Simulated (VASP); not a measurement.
# CeO2 (Fm-3m) in VASP: notebook

Runs on CeO2. Level: PBE+U. Tasks: single point.

All numbers are computed with VASP 6.6.1; they aren't measurements. Logs are shortened: lines on timing, memory, paths and dates and some standing lists are left out, and cuts for length are marked.

### Step 1. The cell of the first run

The structure is cubic, space group Fm-3m (No. 225). Conventional cell: a = 5.362 Å, b = 5.362 Å, c = 5.362 Å, α = 90.00°, β = 90.00°, γ = 90.00°. Within 3.1 Å of Ce (site symmetry m-3m) lie 8 O at 2.32 Å. O (site symmetry -43m) has 4 Ce at 2.32 Å and 6 O at 2.68 Å within 3.1 Å.

### Step 2. Single point, PBE+U, collinear spin, zero start

Input file INCAR:

```
  PREC = Accurate
  ENCUT = 600
  EDIFF = 1E-6
  ISMEAR = -1
  SIGMA = 0.02
  LREAL = False
  LASPH = True
  NELM = 200
  ALGO = Normal
  ISIF = 2
  LWAVE = False
  LCHARG = False
  ISPIN = 2
  MAGMOM = 0 0 0
  LORBIT = 11
  NUPDOWN = 0.0
  LMAXMIX = 6
  LDAU = True
  LDAUTYPE = 2
  LDAUL = 3 -1
  LDAUU = 4.7 0
  LDAUJ = 0 0
  LDAUPRINT = 1
  GGA = PE
  NBANDS = 23
  GGA_COMPAT = False
```

Input file KPOINTS:

```
Automatic mesh
0
Gamma
  6 6 6
```

Input file POSCAR:

```
CeO2
1.0
    0.0000000000      2.6811500000      2.6811500000
    2.6811500000      0.0000000000      2.6811500000
    2.6811500000      2.6811500000      0.0000000000
Ce O
1 2
Direct
    0.0000000000      0.0000000000      0.0000000000
    0.2500000000      0.2500000000      0.2500000000
    0.7500000000      0.7500000000      0.7500000000
```

Potentials or basis: VASP PAW PBE potentials, release 64 (Ce, O).

Run with:

```console
$ cat potpaw_PBE.64/Ce/POTCAR potpaw_PBE.64/O/POTCAR > POTCAR
$ mpirun -np 1 vasp_std > vasp.out
```

OUTCAR:

```text
PREC = Accurate
   ENCUT = 600
   EDIFF = 1E-6
   ISMEAR = -1
   LREAL = False
   LASPH = True
   NELM = 200
   ISIF = 2
   ISPIN = 2
   LORBIT = 11
   NUPDOWN = 0.0
   GGA = PE

 ion  position               nearest neighbor table
   1  0.000  0.000  0.000-   3 2.32   3 2.32   3 2.32   2 2.32   2 2.32   2 2.32   3 2.32   2 2.32

   2  0.250  0.250  0.250-   1 2.32   1 2.32   1 2.32   1 2.32
   3  0.750  0.750  0.750-   1 2.32   1 2.32   1 2.32   1 2.32

  LATTYP: Found a face centered cubic cell.
 ALAT       =     5.3623000000

  Lattice vectors:

 A1 = (   0.0000000000,   2.6811500000,   2.6811500000)
 A2 = (   2.6811500000,   0.0000000000,   2.6811500000)
 A3 = (   2.6811500000,   2.6811500000,   0.0000000000)

Analysis of symmetry for initial positions (statically):
=====================================================================
 Subroutine PRICEL returns:
 Original cell was already a primitive cell.

 Routine SETGRP: Setting up the symmetry group for a
 face centered cubic supercell.

 Subroutine GETGRP returns: Found 48 space group operations
 (whereof 48 operations were pure point group operations)
 out of a pool of 48 trial point group operations.

The static configuration has the point symmetry O_h .

Analysis of symmetry for dynamics (positions and initial velocities):
=====================================================================
 Subroutine PRICEL returns:
 Original cell was already a primitive cell.

 Routine SETGRP: Setting up the symmetry group for a
 face centered cubic supercell.

 Subroutine GETGRP returns: Found 48 space group operations
 (whereof 48 operations were pure point group operations)
 out of a pool of 48 trial point group operations.

The dynamic configuration has the point symmetry O_h .

Analysis of structural, dynamic, and magnetic symmetry:
=====================================================================
 Subroutine PRICEL returns:
 Original cell was already a primitive cell.

 Routine SETGRP: Setting up the symmetry group for a
 face centered cubic supercell.

 Subroutine GETGRP returns: Found 48 space group operations
 (whereof 48 operations were pure point group operations)
 out of a pool of 48 trial point group operations.

The overall configuration has the point symmetry O_h .

 Subroutine INISYM returns: Found 48 space group operations
 (whereof 48 operations are pure point group operations),
 and found     1 'primitive' translations

----------------------------------------------------------------------------------------

                                     Primitive cell

  volume of cell :      38.5472

  direct lattice vectors                    reciprocal lattice vectors
     0.000000000  2.681150000  2.681150000    -0.186487142  0.186487142  0.186487142
     2.681150000  0.000000000  2.681150000     0.186487142 -0.186487142  0.186487142
     2.681150000  2.681150000  0.000000000     0.186487142  0.186487142 -0.186487142

  length of vectors
     3.791718693  3.791718693  3.791718693     0.323005204  0.323005204  0.323005204

  position of ions in fractional coordinates (direct lattice)
     0.000000000  0.000000000  0.000000000
     0.250000000  0.250000000  0.250000000
     0.750000000  0.750000000  0.750000000

  ion indices of the primitive-cell ions
   primitive index   ion index
                 1           1
                 2           2
                 3           3

----------------------------------------------------------------------------------------

 KPOINTS: Automatic mesh

Automatic generation of k-mesh.
 Grid dimensions read from file:
 generate k-points for:    6    6    6

[... 69 lines left out ...]
   ISMEAR =    -1;   SIGMA  =   0.02  broadening in eV -4-tet -1-fermi 0-gaus
   EFERMI_NEDOS =   21; number of points for ismear=-14 and -15
   IALGO  =     38    algorithm
   IMIX   =      4    mixing-type and parameters
     AMIX     =   0.40;   BMIX     =  1.00
     AMIX_MAG =   1.60;   BMIX_MAG =  1.00
  volume/ion in A,a.u.               =      12.85        86.71
  Fermi-wavevector in a.u.,A,eV,Ry     =   1.397915  2.641677 26.588052  1.954167
  Thomas-Fermi vector in A             =   2.521125
   LORBIT       =     11    0 simple, 1 ext, 2 COOP (PROOUT), +10 PAW based schemes
 LDA+U is selected, type is set to LDAUTYPE =  2
   angular momentum for each species LDAUL =     3   -1
   U (eV)           for each species LDAUU =   4.7  0.0
   J (eV)           for each species LDAUJ =   0.0  0.0
   GGA     = PE    functional components
   LHFCALC =     F    Hartree Fock is set to
   AEXX    =    0.0000 exact exchange contribution
   IVDW    =     0    specifies the selected vdW correction
   LEPSILON=     F    determine dielectric tensor
   LRPA    =     F    only Hartree local field effects (RPA)
 spin polarized calculation
  energy-cutoff  :      600.00
  volume of cell :       38.55
 maximum number of plane-waves:      1303
   NGX = 15   NGY = 15   NGZ = 15

 number of electron      23.9999999 magnetization       0.0000000

atom =   1  type =  1  l = 3

 onsite density matrix

spin component  1

  0.0421  0.0000  0.0105  0.0000 -0.0000  0.0000 -0.0000
  0.0000  0.1435 -0.0000 -0.0000 -0.0000 -0.0000 -0.0000
  0.0105 -0.0000  0.0367  0.0000 -0.0000  0.0000 -0.0000
  0.0000 -0.0000  0.0000  0.0502  0.0000 -0.0000  0.0000
 -0.0000 -0.0000 -0.0000  0.0000  0.0367  0.0000 -0.0105
  0.0000 -0.0000  0.0000 -0.0000  0.0000  0.0285 -0.0000
 -0.0000 -0.0000 -0.0000  0.0000 -0.0105 -0.0000  0.0421

spin component  2

  0.0421  0.0000  0.0105  0.0000 -0.0000  0.0000 -0.0000
  0.0000  0.1435 -0.0000 -0.0000 -0.0000 -0.0000 -0.0000
  0.0105 -0.0000  0.0367  0.0000 -0.0000  0.0000 -0.0000
  0.0000 -0.0000  0.0000  0.0502  0.0000 -0.0000  0.0000
 -0.0000 -0.0000 -0.0000  0.0000  0.0367  0.0000 -0.0105
  0.0000 -0.0000  0.0000 -0.0000  0.0000  0.0285 -0.0000
 -0.0000 -0.0000 -0.0000  0.0000 -0.0105 -0.0000  0.0421

 occupancies and eigenvectors

  o =  0.0285  v = -0.0007 -0.0000  0.0009 -0.0000  0.0005 -1.0000  0.0004  0.0000  0.0000  0.0000  0.0000  0.0000  0.0000  0.0000      0.0000  0.0000  0.0000  0.0000  0.0000  0.0000  0.0000  0.0000  0.0000  0.0000  0.0000  0.0000  0.0000  0.0000
  o =  0.0285  v =  0.6122 -0.0000 -0.7904  0.0000  0.0171 -0.0012  0.0132  0.0000  0.0000  0.0000  0.0000  0.0000  0.0000  0.0000      0.0000  0.0000  0.0000  0.0000  0.0000  0.0000  0.0000  0.0000  0.0000  0.0000  0.0000  0.0000  0.0000  0.0000
  o =  0.0285  v =  0.0132  0.0000 -0.0171  0.0000 -0.7904 -0.0007 -0.6122  0.0000  0.0000  0.0000  0.0000  0.0000  0.0000  0.0000      0.0000  0.0000  0.0000  0.0000  0.0000  0.0000  0.0000  0.0000  0.0000  0.0000  0.0000  0.0000  0.0000  0.0000
  o =  0.0285  v =  0.0000  0.0000  0.0000  0.0000  0.0000  0.0000  0.0000  0.0007 -0.0000 -0.0010  0.0000  0.0007  1.0000  0.0005      0.0000  0.0000  0.0000  0.0000  0.0000  0.0000  0.0000  0.0000  0.0000  0.0000  0.0000  0.0000  0.0000  0.0000
  o =  0.0285  v =  0.0000  0.0000  0.0000  0.0000  0.0000  0.0000  0.0000 -0.6123  0.0000  0.7905 -0.0000 -0.0135  0.0012 -0.0105      0.0000  0.0000  0.0000  0.0000  0.0000  0.0000  0.0000  0.0000  0.0000  0.0000  0.0000  0.0000  0.0000  0.0000
  o =  0.0285  v =  0.0000  0.0000  0.0000  0.0000  0.0000  0.0000  0.0000  0.0105 -0.0000 -0.0135  0.0000 -0.7905  0.0009 -0.6123      0.0000  0.0000  0.0000  0.0000  0.0000  0.0000  0.0000  0.0000  0.0000  0.0000  0.0000  0.0000  0.0000  0.0000
  o =  0.0502  v =  0.7900  0.0000  0.6119 -0.0030 -0.0238  0.0000  0.0307  0.0000  0.0000  0.0000  0.0000  0.0000  0.0000  0.0000      0.0000  0.0000  0.0000  0.0000  0.0000  0.0000  0.0000  0.0000  0.0000  0.0000  0.0000  0.0000  0.0000  0.0000
  o =  0.0502  v = -0.0307  0.0000 -0.0238  0.0010 -0.6119 -0.0000  0.7900  0.0000  0.0000  0.0000  0.0000  0.0000  0.0000  0.0000      0.0000  0.0000  0.0000  0.0000  0.0000  0.0000  0.0000  0.0000  0.0000  0.0000  0.0000  0.0000  0.0000  0.0000
  o =  0.0502  v = -0.0024 -0.0000 -0.0019 -1.0000 -0.0005  0.0000  0.0007  0.0000  0.0000  0.0000  0.0000  0.0000  0.0000  0.0000      0.0000  0.0000  0.0000  0.0000  0.0000  0.0000  0.0000  0.0000  0.0000  0.0000  0.0000  0.0000  0.0000  0.0000
  o =  0.0502  v =  0.0000  0.0000  0.0000  0.0000  0.0000  0.0000  0.0000  0.7901  0.0000  0.6120 -0.0023 -0.0201  0.0000  0.0260      0.0000  0.0000  0.0000  0.0000  0.0000  0.0000  0.0000  0.0000  0.0000  0.0000  0.0000  0.0000  0.0000  0.0000
  o =  0.0502  v =  0.0000  0.0000  0.0000  0.0000  0.0000  0.0000  0.0000 -0.0260 -0.0000 -0.0201  0.0033 -0.6120 -0.0000  0.7901      0.0000  0.0000  0.0000  0.0000  0.0000  0.0000  0.0000  0.0000  0.0000  0.0000  0.0000  0.0000  0.0000  0.0000
  o =  0.0502  v =  0.0000  0.0000  0.0000  0.0000  0.0000  0.0000  0.0000  0.0019 -0.0000  0.0015  1.0000  0.0020 -0.0000 -0.0025      0.0000  0.0000  0.0000  0.0000  0.0000  0.0000  0.0000  0.0000  0.0000  0.0000  0.0000  0.0000  0.0000  0.0000
  o =  0.1435  v =  0.0000  1.0000 -0.0000  0.0000  0.0000 -0.0000 -0.0000  0.0000  0.0000  0.0000  0.0000  0.0000  0.0000  0.0000      0.0000  0.0000  0.0000  0.0000  0.0000  0.0000  0.0000  0.0000  0.0000  0.0000  0.0000  0.0000  0.0000  0.0000
  o =  0.1435  v =  0.0000  0.0000  0.0000  0.0000  0.0000  0.0000  0.0000  0.0000  1.0000 -0.0000  0.0000 -0.0000  0.0000  0.0000      0.0000  0.0000  0.0000  0.0000  0.0000  0.0000  0.0000  0.0000  0.0000  0.0000  0.0000  0.0000  0.0000  0.0000

 number of electron      23.9999999 magnetization      -0.0000000

 Free energy of the ion-electron system (eV)
  ---------------------------------------------------
  ext. energy  EPLUGINS =         0.00000000
  ---------------------------------------------------
  free energy    TOTEN  =       -24.27999803 eV

  energy without entropy =      -24.27999803  energy(sigma->0) =      -24.27999803

 E-fermi :   6.4184     XC(G=0): -11.4977

 val. band max:        5.8207333679   @ k =   0.5000   0.3333   0.1667
 cond. band min:       8.4339449428   @ k =   0.5000   0.0000   0.0000
 fundamental gap:      2.6132115749
 Fermi energy:         6.4183790572

 spin component 1

 k-point     1 :       0.0000    0.0000    0.0000
  band No.  band energies     occupation
      1     -27.4121      1.00000
      2     -10.5656      1.00000
      3      -9.4905      1.00000
      4      -9.3973      1.00000
      5      -9.3973      1.00000
      6      -9.3973      1.00000
[... 405 lines left out ...]
     22      14.3168      0.00000
     23      15.3342      0.00000
 Fermi energy:         6.4183790572

 spin component 2

 k-point     1 :       0.0000    0.0000    0.0000
  band No.  band energies     occupation
      1     -27.4121      1.00000
      2     -10.5656      1.00000
      3      -9.4905      1.00000
      4      -9.3974      1.00000
      5      -9.3974      1.00000
      6      -9.3974      1.00000
[... 405 lines left out ...]
     22      14.3168      0.00000
     23      15.3342      0.00000

------------------------ aborting loop because EDIFF is reached ----------------------------------------

  FORCE on cell =-STRESS in cart. coord.  units (eV):
  Direction    XX          YY          ZZ          XY          YZ          ZX
  --------------------------------------------------------------------------------------
  -------------------------------------------------------------------------------------
  Total        3.8989996      3.8989996      3.8989996      0.0000000     -0.0000000      0.0000000
  in kB      162.0579861    162.0579861    162.0579861      0.0000000     -0.0000000      0.0000000
  external PRESSURE =     162.0579861 kB  Pullay stress =       0.0000000 kB

 VOLUME and BASIS-vectors are now :
 -----------------------------------------------------------------------------
  energy-cutoff  :      600.00
  volume of cell :       38.55
      direct lattice vectors                 reciprocal lattice vectors
     0.000000000  2.681150000  2.681150000    -0.186487142  0.186487142  0.186487142
     2.681150000  0.000000000  2.681150000     0.186487142 -0.186487142  0.186487142
     2.681150000  2.681150000  0.000000000     0.186487142  0.186487142 -0.186487142

 POSITION                                       TOTAL-FORCE (eV/Angst)
 -----------------------------------------------------------------------------------
      0.00000      0.00000      0.00000         0.000000      0.000000     -0.000000
      1.34058      1.34058      1.34058        -0.000000     -0.000000      0.000000
      4.02172      4.02172      4.02172        -0.000000     -0.000000      0.000000
 -----------------------------------------------------------------------------------
    total drift:                                0.000000     -0.000000      0.000000

  FREE ENERGIE OF THE ION-ELECTRON SYSTEM (eV)
  ---------------------------------------------------
  free  energy   TOTEN  =       -24.2799980284 eV

  energy  without entropy=      -24.2799980284  energy(sigma->0) =      -24.27999803

 total charge

# of ion       s       p       d       f       tot
--------------------------------------------------
    1        2.021   5.829   1.006   0.747   9.603
    2        1.573   3.483   0.000   0.000   5.056
    3        1.573   3.483   0.000   0.000   5.056
--------------------------------------------------
tot          5.167  12.795   1.006   0.747  19.714

 magnetization (x)

# of ion       s       p       d       f       tot
--------------------------------------------------
    1       -0.000  -0.000  -0.000  -0.000  -0.000
    2        0.000  -0.000   0.000   0.000   0.000
    3        0.000  -0.000   0.000   0.000   0.000
--------------------------------------------------
tot         -0.000  -0.000  -0.000  -0.000  -0.000
```

Run time: 52 s. Hardware: 1 thread of Intel Xeon 8481C, shared host; peak memory 0.21 GiB.

Results:

- Free energy: -24.2800 eV
- Pressure: 16.2 GPa
- Net moment: 0.00 μB per cell
- Valence electrons inside the program's atomic spheres: Ce 9.60; O 5.06

Eigenvalues of the final occupation matrices:
```csv
site,spin,trace,eigenvalues
site 1 f,1,0.38,0.03 0.03 0.03 0.05 0.05 0.05 0.14
site 1 f,2,0.38,0.03 0.03 0.03 0.05 0.05 0.05 0.14
```

Caveat: the magnetic or orbital state may not be the lowest; the cell stands under pressure; spin-orbit coupling is left out, which moves the levels of the heavy elements; the total moment is fixed, so each spin has its own Fermi level.

### Step 3. Single point, PBE+U, collinear spin, ferromagnetic start

Input file INCAR:

```
SYSTEM = CeO2
  ALGO = Normal
  EDIFF = 1E-6
  ENCUT = 600
  GGA = PE
  GGA_COMPAT = .FALSE.
  ISIF = 2
  ISMEAR = -1
  ISPIN = 2
  LASPH = .TRUE.
  LCHARG = .FALSE.
  LDAU = .TRUE.
  LDAUJ = 0 0
  LDAUL = 3 -1
  LDAUPRINT = 1
  LDAUTYPE = 2
  LDAUU = 4.7 0
  LMAXMIX = 6
  LORBIT = 11
  LREAL = .FALSE.
  LWAVE = .FALSE.
  MAGMOM = 2 0 0
  NBANDS = 23
  NELM = 200
  NUPDOWN = 2.0
  PREC = Accurate
  SIGMA = 0.02
```

Input file KPOINTS:

```
k-points
0
G
  6 6 6
  0 0 0
```

POSCAR is that of step 2.

Potentials or basis: VASP PAW PBE potentials, release 64 (Ce, O).

Run with:

```console
$ cat potpaw_PBE.64/Ce/POTCAR potpaw_PBE.64/O/POTCAR > POTCAR
$ mpirun -np 1 vasp_std > vasp.out
```

It took 40 s on 1 thread of Intel Xeon 8481C, shared host; peak memory 0.21 GiB.

It converged, with:

```yaml
Free_energy: -20.5913 eV
Pressure: 33.9 GPa
Net_moment: 2.00 μB per cell
Site_moments: Ce +0.92; O +0.41 μB
Valence_electrons_inside_the_program's_atomic_spheres: Ce 9.89; O 5.00
```

Eigenvalues of the final occupation matrices:
| site | spin | trace | eigenvalues |
| --- | --- | --- | --- |
| site 1 f | 1 | 1.02 | 0.01 0.01 0.01 0.07 0.30 0.30 0.30 |
| site 1 f | 2 | 0.15 | 0.01 0.01 0.01 0.01 0.01 0.01 0.06 |

Caveat: the magnetic or orbital state may not be the lowest; the cell stands under pressure; spin-orbit coupling is left out, which moves the levels of the heavy elements; the total moment is fixed, so each spin has its own Fermi level and the state may be an excited one. The state reached can hang on the start; a lower one may exist.
